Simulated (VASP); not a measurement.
Input of a VASP 6.6.1 run:

File POSCAR:

```
CdTe
1.0
    0.0000000000      3.2445742992      3.2445742992
    3.2445742992      0.0000000000      3.2445742992
    3.2445742992      3.2445742992      0.0000000000
Cd Te
1 1
Direct
    0.0000000000      0.0000000000      0.0000000000
    0.7500000000      0.7500000000      0.7500000000
```

INCAR.step1

```
PREC     = Accurate       # precision mode
ENCUT    = 550            # plane-wave cutoff, eV
ISMEAR   = 0              # smearing method
SIGMA    = 0.02           # smearing width, eV
LREAL    = F              # projectors in reciprocal space
LASPH    = T              # aspherical terms in the spheres
NELM     = 120            # most SCF steps
NBANDS   = 16             # bands
GGA      = PE             # functional
ALGO     = Normal         # electronic algorithm
EDIFF    = 1E-5           # SCF threshold, eV
LWAVE    = T              # write WAVECAR
LCHARG   = F              # write CHGCAR
GGA_COMPAT= F
```

File INCAR.step2:

```
PREC     = Accurate       # precision mode
ENCUT    = 550            # plane-wave cutoff, eV
EDIFF    = 1E-6           # SCF threshold, eV
ISMEAR   = 0              # smearing method
SIGMA    = 0.02           # smearing width, eV
LREAL    = F              # projectors in reciprocal space
LASPH    = T              # aspherical terms in the spheres
NELM     = 120            # most SCF steps
ALGO     = Normal         # electronic algorithm
ISIF     = 2              # what is computed and relaxed
LWAVE    = F              # write WAVECAR
LCHARG   = F              # write CHGCAR
METAGGA  = R2SCAN         # meta-GGA
LMIXTAU  = T            
NBANDS   = 16             # bands
ISTART   = 1            
GGA_COMPAT= F
```

File KPOINTS:

```
regular mesh
0
Gamma
  8 8 8
```

Potentials or basis: VASP PAW PBE potentials, release 64 (Cd, Te).

The run is started by

```console
$ cat potpaw_PBE.64/Cd/POTCAR potpaw_PBE.64/Te/POTCAR > POTCAR
$ cp INCAR.step1 INCAR
$ mpirun -np 1 vasp_std > vasp.out
$ cp INCAR.step2 INCAR
$ mpirun -np 1 vasp_std > vasp.out
```

**Question.** Predict the pressure.

**Answer.** 1.5 GPa.

**Question.** What does it give for the band gap on the k mesh?

**Answer.** 1.26 eV.

Caveat: the PAW data sets were made with another functional, which shifts forces and pressure a little; spin-orbit coupling is left out, which moves the levels of the heavy elements.

Time and hardware: the r2SCAN single point behind this (2 atoms in its input) took 1.9 min (wall time) on one MPI rank of Intel Xeon (Emerald Rapids). The host was shared, so the time is rough.
